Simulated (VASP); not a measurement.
# Co2Os (P6/mmm) in VASP: a series of runs

Runs on Co2Os. Level: PBE. Tasks: single point, relaxation of cell and atoms.

Program: VASP 6.6.1. These are calculated values, not measurements. Logs are shortened: lines on timing, memory, paths and dates and some standing lists are left out, and cuts for length are marked.

## 1. The cell of the first run

Symmetry: P6/mmm, No. 191, hexagonal system. Conventional cell: a = 3.990 Å, b = 3.990 Å, c = 2.547 Å, α = 90.00°, β = 90.00°, γ = 120.00°. Co (site symmetry -6m2) has 5 Co at 2.30 to 2.55 Å and 6 Os at 2.63 Å within 3.0 Å. Within 3.4 Å of Os (site symmetry 6/mmm) lie 2 Os at 2.55 Å and 12 Co at 2.63 Å.

## 2. Single point, PBE, collinear spin, ferromagnetic start

The input, INCAR:

```
SYSTEM = Co2Os
PREC = Accurate
ENCUT = 520
EDIFF = 1E-7
ISMEAR = 0
SIGMA = 0.1
LREAL = .FALSE.
LASPH = .TRUE.
NELM = 150
ALGO = Fast
ISIF = 2
LWAVE = .FALSE.
LCHARG = .FALSE.
ISPIN = 2
MAGMOM = 0.72 0.72 0.41
LORBIT = 11
LMAXMIX = 4
GGA = PE
NBANDS = 24
```

The input, KPOINTS:

```
Automatic mesh
0
G
  6 6 6
  0 0 0
```

The input, POSCAR:

```
Co2Os
1.0
    3.9896810647      0.0000000000      0.0000000000
   -1.9948405323      3.4551651550      0.0000000000
    0.0000000000      0.0000000000      2.5466362076
Co Os
2 1
Direct
    0.3333333333      0.6666666667      0.5000000000
    0.6666666667      0.3333333333      0.5000000000
    0.0000000000      0.0000000000      0.0000000000
```

Potentials or basis: VASP PAW PBE potentials, release 64 (Co, Os).

Launch:

```sh
cat potpaw_PBE.64/Co/POTCAR potpaw_PBE.64/Os/POTCAR > POTCAR
mpirun -np 1 vasp_std > vasp.out
```

OUTCAR:

```text
SYSTEM = Co2Os
   PREC = Accurate
   ENCUT = 520
   EDIFF = 1E-7
   ISMEAR = 0
   LREAL = .FALSE.
   LASPH = .TRUE.
   NELM = 150
   ISIF = 2
   ISPIN = 2
   LORBIT = 11
   GGA = PE

 ion  position               nearest neighbor table
   1  0.333  0.667  0.500-   2 2.30   2 2.30   2 2.30   3 2.63   3 2.63   3 2.63   3 2.63   3 2.63
                             3 2.63
   2  0.667  0.333  0.500-   1 2.30   1 2.30   1 2.30   3 2.63   3 2.63   3 2.63   3 2.63   3 2.63
                             3 2.63
   3  0.000  0.000  0.000-   1 2.63   2 2.63   1 2.63   2 2.63   1 2.63   1 2.63   2 2.63   2 2.63
                             2 2.63   2 2.63   1 2.63   1 2.63

  LATTYP: Found a hexagonal cell.
 ALAT       =     3.9896810647
 C/A-ratio  =     0.6383057107

  Lattice vectors:

 A1 = (   3.9896810647,   0.0000000000,   0.0000000000)
 A2 = (  -1.9948405323,   3.4551651550,   0.0000000000)
 A3 = (   0.0000000000,   0.0000000000,   2.5466362076)

Analysis of symmetry for initial positions (statically):
=====================================================================
 Subroutine PRICEL returns:
 Original cell was already a primitive cell.

 Routine SETGRP: Setting up the symmetry group for a
 hexagonal supercell.

 Subroutine GETGRP returns: Found 24 space group operations
 (whereof 24 operations were pure point group operations)
 out of a pool of 24 trial point group operations.

The static configuration has the point symmetry D_6h.

Analysis of symmetry for dynamics (positions and initial velocities):
=====================================================================
 Subroutine PRICEL returns:
 Original cell was already a primitive cell.

 Routine SETGRP: Setting up the symmetry group for a
 hexagonal supercell.

 Subroutine GETGRP returns: Found 24 space group operations
 (whereof 24 operations were pure point group operations)
 out of a pool of 24 trial point group operations.

The dynamic configuration has the point symmetry D_6h.

Analysis of structural, dynamic, and magnetic symmetry:
=====================================================================
 Subroutine PRICEL returns:
 Original cell was already a primitive cell.

 Routine SETGRP: Setting up the symmetry group for a
 hexagonal supercell.

 Subroutine GETGRP returns: Found 24 space group operations
 (whereof 24 operations were pure point group operations)
 out of a pool of 24 trial point group operations.

The overall configuration has the point symmetry D_6h.

 Subroutine INISYM returns: Found 24 space group operations
 (whereof 24 operations are pure point group operations),
 and found     1 'primitive' translations
[... 123 lines left out ...]
   LHFCALC =     F    Hartree Fock is set to
   AEXX    =    0.0000 exact exchange contribution
   IVDW    =     0    specifies the selected vdW correction
   LEPSILON=     F    determine dielectric tensor
   LRPA    =     F    only Hartree local field effects (RPA)
 spin polarized calculation
 RMM-DIIS sequential band-by-band and
 Gauss-broadening in eV      SIGMA  =   0.10
  energy-cutoff  :      520.00
  volume of cell :       35.11
 maximum number of plane-waves:       958
 NGX is ok and might be reduce to    30

 number of electron      26.0000013 magnetization       0.5478685

 Free energy of the ion-electron system (eV)
  ---------------------------------------------------
  ext. energy  EPLUGINS =         0.00000000
  ---------------------------------------------------
  free energy    TOTEN  =       -24.86100898 eV

  energy without entropy =      -24.84685683  energy(sigma->0) =      -24.85393291

 E-fermi :  10.1495     XC(G=0): -13.7698

 val. band max:       10.1488633846   @ k =   0.3333   0.0000   0.5000
 cond. band min:      10.1840689555   @ k =   0.1667   0.0000   0.3333
 fundamental gap:      0.0352055709
 Fermi energy:        10.1495178015

 spin component 1

 k-point     1 :       0.0000    0.0000    0.0000
  band No.  band energies     occupation
      1       0.2878      1.00000
      2       4.0382      1.00000
      3       6.0951      1.00000
      4       6.0951      1.00000
      5       7.2627      1.00000
      6       7.2627      1.00000
[... 637 lines left out ...]
     23      21.6291      0.00000
     24      28.1187      0.00000

 [... further k-points ...]

 spin component 2

 k-point     1 :       0.0000    0.0000    0.0000
  band No.  band energies     occupation
      1       0.2752      1.00000
      2       4.0177      1.00000
      3       6.0738      1.00000
      4       6.0738      1.00000
      5       7.5640      1.00000
      6       7.5640      1.00000
[... 637 lines left out ...]
     23      21.6866      0.00000
     24      27.9629      0.00000

 [... further k-points ...]

------------------------ aborting loop because EDIFF is reached ----------------------------------------

  FORCE on cell =-STRESS in cart. coord.  units (eV):
  Direction    XX          YY          ZZ          XY          YZ          ZX
  --------------------------------------------------------------------------------------
  -------------------------------------------------------------------------------------
  Total       -0.1635353     -0.1635353     -0.1516773     -0.0000000     -0.0000000      0.0000000
  in kB       -7.4635967     -7.4635967     -6.9224078     -0.0000000     -0.0000000      0.0000000
  external PRESSURE =      -7.2832004 kB  Pullay stress =       0.0000000 kB

 VOLUME and BASIS-vectors are now :
 -----------------------------------------------------------------------------
  energy-cutoff  :      520.00
  volume of cell :       35.11
      direct lattice vectors                 reciprocal lattice vectors
     3.989681065  0.000000000  0.000000000     0.250646602  0.144710883  0.000000000
    -1.994840532  3.455165155  0.000000000     0.000000000  0.289421766  0.000000000
     0.000000000  0.000000000  2.546636208     0.000000000  0.000000000  0.392674854

 POSITION                                       TOTAL-FORCE (eV/Angst)
 -----------------------------------------------------------------------------------
     -0.00000      2.30344      1.27332         0.000000     -0.000000      0.000000
      1.99484      1.15172      1.27332        -0.000000      0.000000      0.000000
      0.00000      0.00000      0.00000        -0.000000      0.000000      0.000000
 -----------------------------------------------------------------------------------
    total drift:                               -0.000000      0.000000      0.000000

  FREE ENERGIE OF THE ION-ELECTRON SYSTEM (eV)
  ---------------------------------------------------
  free  energy   TOTEN  =       -24.8610089774 eV

  energy  without entropy=      -24.8468568329  energy(sigma->0) =      -24.85393291

 total charge

# of ion       s       p       d       tot
------------------------------------------
    1        0.488   0.583   7.345   8.417
    2        0.488   0.583   7.345   8.417
    3        0.686   0.728   5.934   7.348
--------------------------------------------------
tot          1.662   1.895  20.625  24.182

 magnetization (x)

# of ion       s       p       d       tot
------------------------------------------
    1       -0.000  -0.003   0.343   0.339
    2       -0.000  -0.003   0.343   0.339
    3       -0.007  -0.015  -0.108  -0.130
--------------------------------------------------
tot         -0.008  -0.022   0.578   0.549
```

It took 37 s on 1 thread of Intel Xeon 6975P-C (Granite Rapids), shared host; peak memory 0.18 GiB.

What came out:

- Free energy: -24.8610 eV
- Pressure: -0.7 GPa
- Net moment: 0.55 μB per cell
- Site moments: Co +0.34; Os -0.13 μB
- Valence electrons inside the program's atomic spheres: Co 8.42; Os 7.35

Caveat: the k points lie up to 0.41 Å⁻¹ apart; spin-orbit coupling is left out, which moves the levels of the heavy elements.

## 3. Relaxation of cell and atoms, PBE, collinear spin, ferromagnetic start

This run uses another cell than the first one, of 10.43 Å³/atom.

The input, INCAR:

```
ALGO = Normal
EDIFF = 1E-6
EDIFFG = -0.04
ENCUT = 600
GGA = PE
IBRION = 2
ISIF = 3
ISMEAR = 0
ISPIN = 2
LASPH = T
LCHARG = F
LMAXMIX = 4
LORBIT = 11
LREAL = F
LWAVE = F
MAGMOM = 0.72 0.72 0.41
NELM = 150
NSW = 90
PREC = Accurate
SIGMA = 0.1
```

The input, KPOINTS:

```
k-points
0
Gamma
  6 6 6
```

The input, POSCAR:

```
Co2Os
1.0
    3.2225477410      0.0000000000      0.0000000000
   -1.6112738705      2.7908082086      0.0000000000
    0.0000000000      0.0000000000      3.4794950692
Co Os
2 1
Direct
    0.3333333333      0.6666666667      0.5000000000
    0.6666666667      0.3333333333      0.5000000000
    0.0000000000      0.0000000000      0.0000000000
```

Potentials or basis: VASP PAW PBE potentials, release 64 (Co, Os).

Launch:

```sh
cat potpaw_PBE.64/Co/POTCAR potpaw_PBE.64/Os/POTCAR > POTCAR
mpirun -np 1 vasp_std > vasp.out
```

OUTCAR:

```text
EDIFF = 1E-6
   EDIFFG = -0.04
   ENCUT = 600
   GGA = PE
   IBRION = 2
   ISIF = 3
   ISMEAR = 0
   ISPIN = 2
   LASPH = T
   LORBIT = 11
   LREAL = F
   NELM = 150
   NSW = 90
   PREC = Accurate

 ion  position               nearest neighbor table
   1  0.333  0.667  0.500-   2 1.86   2 1.86   2 1.86   3 2.55   3 2.55   3 2.55   3 2.55   3 2.55
                             3 2.55
   2  0.667  0.333  0.500-   1 1.86   1 1.86   1 1.86   3 2.55   3 2.55   3 2.55   3 2.55   3 2.55
                             3 2.55
   3  0.000  0.000  0.000-   1 2.55   2 2.55   1 2.55   2 2.55   1 2.55   1 2.55   2 2.55   2 2.55
                             2 2.55   2 2.55   1 2.55   1 2.55

  LATTYP: Found a hexagonal cell.
 ALAT       =     3.2225477410
 C/A-ratio  =     1.0797342193

  Lattice vectors:

 A1 = (   3.2225477410,   0.0000000000,   0.0000000000)
 A2 = (  -1.6112738705,   2.7908082086,   0.0000000000)
 A3 = (   0.0000000000,   0.0000000000,   3.4794950692)

Analysis of symmetry for initial positions (statically):
=====================================================================
 Subroutine PRICEL returns:
 Original cell was already a primitive cell.

[... 194 lines left out ...]
  -------------------------------------------------------------------------------------
  Total       23.3747136     23.3747136      7.5592799     -0.0000000      0.0000000      0.0000000
  in kB     1196.7716786   1196.7716785    387.0307123     -0.0000000      0.0000000      0.0000000
  external PRESSURE =     926.8580231 kB  Pullay stress =       0.0000000 kB
[... 2143 lines left out ...]
     17      13.2022      0.00000
     18      17.4919      0.00000

 [... further k-points ...]

[... ionic steps 4 to 11 ...]

--------------------------------------- Ionic step       12  -------------------------------------------

 number of electron      26.0000005 magnetization      -0.0031853

------------------------ aborting loop because EDIFF is reached ----------------------------------------
[... 71 lines left out ...]
--------------------------------------- Ionic step       14  -------------------------------------------

 number of electron      26.0000003 magnetization      -0.0013165

 Free energy of the ion-electron system (eV)
  ---------------------------------------------------
  ext. energy  EPLUGINS =         0.00000000
  ---------------------------------------------------
  free energy    TOTEN  =       -24.84469538 eV

  energy without entropy =      -24.82373742  energy(sigma->0) =      -24.83421640

 E-fermi :  10.1485     XC(G=0): -13.7927

 val. band max:       10.1449845196   @ k =   0.3333   0.1667   0.3333
 cond. band min:      10.1874536595   @ k =   0.3333   0.1667   0.5000
 fundamental gap:      0.0424691399
 Fermi energy:        10.1484906938
[... 1044 lines left out ...]
  FREE ENERGIE OF THE ION-ELECTRON SYSTEM (eV)
  ---------------------------------------------------
  free  energy   TOTEN  =       -24.8446953798 eV

  energy  without entropy=      -24.8237374164  energy(sigma->0) =      -24.83421640

 reached required accuracy - stopping structural energy minimisation

 total charge

# of ion       s       p       d       tot
------------------------------------------
    1        0.490   0.587   7.349   8.426
    2        0.490   0.587   7.349   8.426
    3        0.688   0.731   5.939   7.358
--------------------------------------------------
tot          1.668   1.906  20.637  24.211

 magnetization (x)

# of ion       s       p       d       tot
------------------------------------------
    1        0.000   0.000  -0.001  -0.001
    2        0.000   0.000  -0.001  -0.001
    3        0.000   0.000   0.000   0.000
--------------------------------------------------
tot          0.000   0.000  -0.002  -0.002
```

OSZICAR:

```text
N       E                     dE             d eps       ncg     rms          rms(c)
DAV:   1     0.177966177358E+03    0.17797E+03   -0.13632E+04  2072   0.204E+03
DAV:   2    -0.874733573518E+01   -0.18671E+03   -0.17962E+03  2030   0.380E+02
[... 206 lines left out ...]
DAV:   2    -0.248719739197E+02   -0.19861E-01   -0.16436E-01  2456   0.686E+00    0.147E+00
DAV:   3    -0.248453003022E+02    0.26674E-01   -0.98830E-02  2636   0.511E+00    0.214E-01
DAV:   4    -0.248448225446E+02    0.47776E-03   -0.28302E-03  2068   0.441E-01    0.900E-02
DAV:   5    -0.248446970288E+02    0.12552E-03   -0.36725E-04  2744   0.230E-01    0.199E-02
DAV:   6    -0.248446955992E+02    0.14296E-05   -0.40466E-05  2020   0.635E-02    0.975E-03
DAV:   7    -0.248446953798E+02    0.21941E-06   -0.40610E-06  1848   0.201E-02
  14 F= -.24844695E+02 E0= -.24834216E+02  d E =-.113679E-02  mag=    -0.0021
```

CONTCAR:

```text
Co2Os
   1.00000000000000
     3.9807079507755629   -0.0000000000000000    0.0000000000000000
    -1.9903539753877815    3.4473942103934392   -0.0000000000000000
     0.0000000000000000    0.0000000000000000    2.5485830943019092
  Co              Os
     2     1
Direct
     0.3333333332999970    0.6666666667000030    0.5000000000000000
     0.6666666667000030    0.3333333332999970    0.5000000000000000
     0.0000000000000000    0.0000000000000000    0.0000000000000000

  0.00000000E+00  0.00000000E+00  0.00000000E+00
  0.00000000E+00  0.00000000E+00  0.00000000E+00
  0.00000000E+00  0.00000000E+00  0.00000000E+00
```

Wall time 5.7 min (1 thread of Intel Xeon 6975P-C (Granite Rapids), shared host); peak memory 0.21 GiB.

What came out:

```yaml
Free_energy: -24.8447 eV
Relaxed_volume: 11.66 Å³/atom
Relaxed_cell: a = 3.981 Å, b = 3.981 Å, c = 2.549 Å, α = 90.00°, β = 90.00°, γ = 120.00°
Space_group_after_relaxing_to_0.1_Å: P6/mmm (No. 191)
Pressure_after_relaxing: -0.2 GPa
Band_gap_on_the_k_mesh: zero (filled and empty bands overlap)
Net_moment: 0.00 μB per cell
Valence_electrons_inside_the_program's_atomic_spheres: Co 8.43; Os 7.36
```

Final structure:
```yaml
crystal:
  lattice:
    - [3.98071, 0.00000, 0.00000]
    - [-1.99035, 3.44739, 0.00000]
    - [0.00000, 0.00000, 2.54858]
  atoms:
    - { symbol: Co, position: [0.33333, 0.66667, 0.50000] }
    - { symbol: Co, position: [0.66667, 0.33333, 0.50000] }
    - { symbol: Os, position: [0.00000, 0.00000, 0.00000] }
```

Levels at points of the mesh, in eV from the Fermi level:
Spin up:
```csv
k point,band 9,band 10,band 11,band 12,band 13,band 14,band 15,band 16,band 17,band 18
"(0.00, 0.00, 0.00)",-1.67,-1.67,-1.23,-1.23,-1.15,-1.15,1.41,1.41,7.32,7.32
"(0.50, 0.00, 0.00)",-2.09,-1.10,-1.00,-0.13,0.09,0.49,0.53,0.75,0.90,1.37
"(0.00, 0.00, 0.50)",-1.32,-1.32,0.57,0.73,0.73,1.17,1.17,1.93,5.32,8.73
"(0.50, 0.00, 0.50)",-1.95,-1.10,-0.79,-0.47,0.50,0.86,1.74,1.84,2.11,7.59
```
Spin down:
| k point | band 9 | band 10 | band 11 | band 12 | band 13 | band 14 | band 15 | band 16 | band 17 | band 18 |
| --- | --- | --- | --- | --- | --- | --- | --- | --- | --- | --- |
| (0.00, 0.00, 0.00) | -1.67 | -1.67 | -1.23 | -1.23 | -1.15 | -1.15 | 1.41 | 1.41 | 7.32 | 7.32 |
| (0.50, 0.00, 0.00) | -2.09 | -1.10 | -1.00 | -0.13 | 0.09 | 0.49 | 0.53 | 0.75 | 0.90 | 1.37 |
| (0.00, 0.00, 0.50) | -1.32 | -1.32 | 0.57 | 0.73 | 0.73 | 1.17 | 1.17 | 1.93 | 5.32 | 8.73 |
| (0.50, 0.00, 0.50) | -1.96 | -1.10 | -0.79 | -0.47 | 0.50 | 0.86 | 1.74 | 1.84 | 2.11 | 7.59 |

Caveat: the k points lie up to 0.41 Å⁻¹ apart in the final cell, too coarse for converged energies and pressures of a metal; the moments typed at the start vanished in this run; a cell axis changed by over 15 % at a fixed basis, so the end point is rough; spin-orbit coupling is left out, which moves the levels of the heavy elements.

## 4. Single point, PBE, collinear spin, ferromagnetic start

This run uses another cell than the first one, of 11.73 Å³/atom.

The input, INCAR:

```
SYSTEM = Co2Os
  PREC = Accurate
  ENCUT = 520
  EDIFF = 1E-7
  ISMEAR = 0
  SIGMA = 0.1
  LREAL = .False.
  LASPH = .True.
  NELM = 150
  ALGO = Fast
  ISIF = 2
  LWAVE = .False.
  LCHARG = .False.
  ISPIN = 2
  MAGMOM = 0.38 0.38 0
  LORBIT = 11
  LMAXMIX = 4
  GGA = PE
  NBANDS = 24
```

The input, KPOINTS:

```
regular mesh
0
Gamma
  12 12 18
  0 0 0
```

The input, POSCAR:

```
Co2Os
1.0
    4.0005326420      0.0000000000      0.0000000000
   -2.0002663210      3.4645628966      0.0000000000
    0.0000000000      0.0000000000      2.5385926575
Co Os
2 1
Direct
    0.3333333333      0.6666666667      0.5000000000
    0.6666666667      0.3333333333      0.5000000000
    0.0000000000      0.0000000000      0.0000000000
```

Launch:

```sh
cat potpaw_PBE.64/Co/POTCAR potpaw_PBE.64/Os/POTCAR > POTCAR
mpirun -np 1 vasp_std > vasp.out
```

Run time: 3.1 min. Hardware: 1 thread of Intel Xeon 6975P-C (Granite Rapids), shared host; peak memory 0.35 GiB.

The run converged. Its results:

| Property | Result |
| --- | --- |
| Free energy | -24.8715 eV |
| Pressure | -0.6 GPa |
| Net moment | 0.96 μB per cell |
| Site moments | Co +0.56; Os -0.16 μB |
| Valence electrons inside the program's atomic spheres | Co 8.40; Os 7.35 |

Levels at points of the mesh, in eV from the Fermi level:
Spin up:
| k point | band 10 | band 11 | band 12 | band 13 | band 14 | band 15 | band 16 | band 17 | band 18 | band 19 |
| --- | --- | --- | --- | --- | --- | --- | --- | --- | --- | --- |
| (0.00, 0.00, 0.00) | -1.98 | -1.58 | -1.58 | -1.34 | -1.34 | 1.31 | 1.31 | 7.04 | 7.04 | 7.98 |
| (0.50, 0.00, 0.00) | -1.45 | -1.23 | -0.54 | -0.32 | 0.32 | 0.37 | 0.59 | 0.71 | 1.33 | 8.97 |
| (0.00, 0.00, 0.50) | -1.72 | 0.19 | 0.40 | 0.40 | 0.97 | 0.97 | 1.71 | 5.43 | 8.56 | 8.56 |
| (0.50, 0.00, 0.50) | -1.31 | -1.12 | -0.86 | 0.14 | 0.61 | 1.55 | 1.71 | 1.94 | 7.57 | 7.87 |
Spin down:
```
           k point  band 8  band 9  band 10  band 11  band 12  band 13  band 14  band 15  band 16  band 17
(0.00, 0.00, 0.00)   -2.09   -1.49    -1.49    -1.00    -1.00    -1.00    -1.00     1.47     1.47     7.24
(0.50, 0.00, 0.00)   -2.02   -1.93    -0.88    -0.84     0.08     0.29     0.37     0.57     0.81     1.05
(0.00, 0.00, 0.50)   -1.56   -1.18    -1.18     0.74     0.87     0.87     1.19     1.19     2.10     5.39
(0.50, 0.00, 0.50)   -2.15   -1.77    -1.02    -0.61    -0.24     0.69     0.91     1.75     1.90     2.23
```

Caveat: spin-orbit coupling is left out, which moves the levels of the heavy elements.

## 5. Summary

| task | cell | k mesh | cutoff (eV) | gap on the mesh (eV) | pressure (GPa) | moment (μB) |
| --- | --- | --- | --- | --- | --- | --- |
| single point | a = 3.990, b = 3.990, c = 2.547 Å, angles 90.0, 90.0, 120.0°, 3 atoms | 6 × 6 × 6 | 520 | none | -0.7 | 0.55 |
| relaxation of cell and atoms | relaxed from a = 3.223, b = 3.223, c = 3.479 Å, angles 90.0, 90.0, 120.0°, 3 atoms | 6 × 6 × 6 | 600 | none | -0.2 | 0.00 |
| single point | a = 4.001, b = 4.001, c = 2.539 Å, angles 90.0, 90.0, 120.0°, 3 atoms | 12 × 12 × 18 | 520 | none | -0.6 | 0.96 |

Alike in all rows: level PBE; potentials or basis VASP PAW PBE potentials, release 64 (Co, Os); spin collinear, ferromagnetic start; smearing gaussian 0.1 eV.

Caveats: some runs use coarse meshes; spin-orbit coupling is left out, which moves the levels of the heavy elements; the moments typed at the start vanished in this run (at least some runs); a cell axis changed by over 15 % at a fixed basis, so the end point is rough (at least some runs).

Total energies depend on the potentials used, so only differences within one code and one set of settings carry meaning.

The gap in the log of VASP goes by the Fermi energy; the results here count the filled bands.